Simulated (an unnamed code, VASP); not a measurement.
Two plane-wave programs on Si8N

```
CELL_PARAMETERS angstrom
4.72183 2.72615 1.88746
-4.72183 2.72615 1.88746
0.00000 -5.45229 1.88746
ATOMIC_POSITIONS crystal
Si 0.01980 0.71790 0.52168
Si 0.98020 0.28210 0.47832
Si 0.71400 0.71400 0.71400
Si 0.28210 0.47832 0.98020
Si 0.47832 0.98020 0.28210
Si 0.71790 0.52168 0.01980
Si 0.28600 0.28600 0.28600
Si 0.52168 0.01980 0.71790
N 0.80124 0.68835 0.26980
```

Alike in both runs: task single point; functional PBE; k mesh 6 × 6 × 6; occupations gaussian, width 0.15 eV; no spin polarisation.

```csv
,VASP,unnamed code
version,VASP 6.6.1,unnamed code
potentials or method,"VASP PAW PBE potentials, release 64 (Si, N)","scalar-relativistic, plane waves, PAW"
plane-wave cutoff (eV),520,420
valence electrons in the cell,37,37
```

VASP gave:

| Quantity | Value |
| --- | --- |
| gap on the k mesh at the Fermi level (eV) | none |
| rms of the force components (eV/Å) | 11.994 |

Estimate the unnamed code's values.

gap on the k mesh at the Fermi level (eV): none; rms of the force components (eV/Å): 12.210.

Atom by atom the forces differ by 0.219 eV/Å (rms over components). A gap of «none» marks a metal or a gap that the smearing closes.

Time and hardware:

|  | VASP | unnamed code |
| --- | --- | --- |
| wall time | not given | 13 s |
| run on | 1 core | 4 threads |
| processor | virtual AMD Turin | Arm Neoverse V1 |
| launch command | `mpirun -np 1 vasp_std > vasp.out` | `dft run input.yaml --threads 4 --pin off --max-ram 8192MiB --backend cpu --events-out ev --progress --plain --runs-dir out` |

Each time is that of a single run on a host shared with other jobs, which can slow it. A time includes anything else that the run computed. The unnamed code was a development build. These times show the scale of the cost.
